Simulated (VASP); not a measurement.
Runs of VASP 6.6.1 on GaN. The structure is that of space group Fm-3m (No. 225), or close to it. The cells are those of the table. 

| task | level | potentials or basis | cell | cutoff (eV) | gap on the mesh (eV) | pressure (GPa) |
| --- | --- | --- | --- | --- | --- | --- |
| electric field gradients | r2SCAN | VASP PAW PBE potentials, release 64 (Ga_d, N) | a = 2.818 Å, angles 60.0°, 2 atoms | 580 | 2.49 | (b) |
| single point | LDA | VASP PAW LDA potentials, release 64 (Ga_d, N) | a = 2.855 Å, angles 60.0°, 2 atoms | 600 | 1.45 | 35.2 |
| single point | LDA | VASP PAW LDA potentials, release 64 (Ga_d, N) | a = 2.818 Å, angles 60.0°, 2 atoms | 600 | 1.73 | (a) |
| electric field gradients | LDA | VASP PAW LDA potentials, release 64 (Ga_d, N) | a = 2.855 Å, angles 60.0°, 2 atoms | 520 | 1.45 | 35.4 |
| single point | r2SCAN | VASP PAW PBE potentials, release 64 (Ga_d, N) | a = 2.818 Å, angles 60.0°, 2 atoms | 660 | 2.49 | 63.1 |

Alike in all rows: no spin polarisation; k mesh 13 × 13 × 13; smearing fermi-dirac 0.02 eV.

Task: Estimate the missing entries.

Result: (a) 52.1; (b) 63.2.

Caveats: the cell stands under pressure; an odd mesh through Γ misses points on the zone boundary, where band edges can lie; the PAW data sets were made with another functional, which shifts forces and pressure a little (at least some runs).

A k mesh can miss the band edges, and the runs leave out spin-orbit coupling on Ga.

Cost: 5 timed runs behind this (inputs of 2 atoms) took 13 to 84 s of wall time each (median 14 s), on one MPI rank of Intel Xeon Platinum 8259CL (Skylake/Cascade Lake). For example: LDA single point (2 runs), 13 to 14 s each; r2SCAN single point, 69 s. Launch command: `mpirun -np 1 vasp_std > vasp.out`. This isn't a like-for-like benchmark. The hosts were shared with other jobs.
